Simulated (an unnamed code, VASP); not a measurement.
# NaH in VASP and in the unnamed code

POSCAR

```
NaH
1.0
   -0.0898886864      2.3970316378      2.5228757988
    2.3970316378     -0.0898886864      2.5228757988
    2.3071429514      2.3071429514      0.0000000000
Na H
1 1
Direct
    0.0000000000      0.0000000000      0.0000000000
    0.5000000000      0.5000000000      0.5000000000
```

Contents of INCAR.step1:

```
PREC = Accurate
ENCUT = 520
ISMEAR = -1
SIGMA = 0.2
LREAL = F
LASPH = T
NELM = 80
NBANDS = 11
GGA = PE
ALGO = Normal
EDIFF = 1E-4
LWAVE = T
LCHARG = F
```

Contents of INCAR.step2:

```
PREC = Accurate
ENCUT = 520
EDIFF = 1E-7
ISMEAR = -1
SIGMA = 0.2
LREAL = F
LASPH = T
NELM = 80
ALGO = Normal
ISIF = 2
LWAVE = F
LCHARG = F
METAGGA = R2SCAN
LMIXTAU = T
NBANDS = 11
ISTART = 1
```

File KPOINTS:

```
regular mesh
0
Gamma
  8 8 8
```

Input for the unnamed code:

```yaml
crystal:
  lattice:
    - [-0.0898886864, 2.3970316378, 2.5228757988]
    - [2.3970316378, -0.0898886864, 2.5228757988]
    - [2.3071429514, 2.3071429514, 0.0]
  atoms:
    - { symbol: Na, position: [0.0, 0.0, 0.0] }
    - { symbol: H, position: [0.5, 0.5, 0.5] }
basis:
  ecutwfc: 520.0
kpoints:
  mp_grid: { grid: [8, 8, 8] }
hamiltonian:
  xc: r2scan
scf:
  occupations: { method: fermi_dirac, width: 0.2 }
output:
  forces: true
  stress: true
  eigenvalues: true
```

Change from the starting cell: engineering shear strain xy -0.0750, normal strain along z +0.0525.

Alike in both runs: task single point; functional r2SCAN; k mesh 8 × 8 × 8; occupations fermi-dirac, width 0.2 eV; no spin polarisation.

```csv
,VASP,unnamed code
version,VASP 6.6.1,unnamed code
potentials or method,"VASP PAW PBE potentials, release 64 (Na_pv, H)","scalar-relativistic, plane waves, PAW"
plane-wave cutoff (eV),520,520
valence electrons in the cell,8,10
```

```tsv
	VASP	unnamed code	unnamed code less VASP
gap on the k mesh at the Fermi level (eV)	4.03	4.02	-0.015
least direct gap on the mesh (eV)	5.07	5.05	-0.016
pressure (GPa)	-1.3	-1.0	+0.26
traceless stress, the component that is largest in VASP (GPa)	1.94	1.89	-0.047
```

VASP's potentials were made for PBE, not for r2SCAN. With one functional, cell and mesh, what is left measures potentials, basis and numerics. VASP's potentials hold 8 valence electrons a cell and the unnamed code's 10, so a difference there can come from the potentials and not from the codes.

How long it took:

|  | VASP | unnamed code |
| --- | --- | --- |
| wall time | not given | 3.5 s |
| run on | 1 core | 1 thread |
| processor | AMD EPYC 7R13 (Zen 3) | Arm Neoverse V2 |
| launch command | `mpirun -np 1 vasp_std > vasp.out` | `dft run input.yaml --threads 1 --pin off --max-ram 2048MiB --backend cpu --events-out ev --progress --plain --runs-dir out` |

Each time is that of a single run on a shared host, so it is rough. A run may also have computed things that aren't shown. The unnamed code was a development build. These times show the scale of the cost.
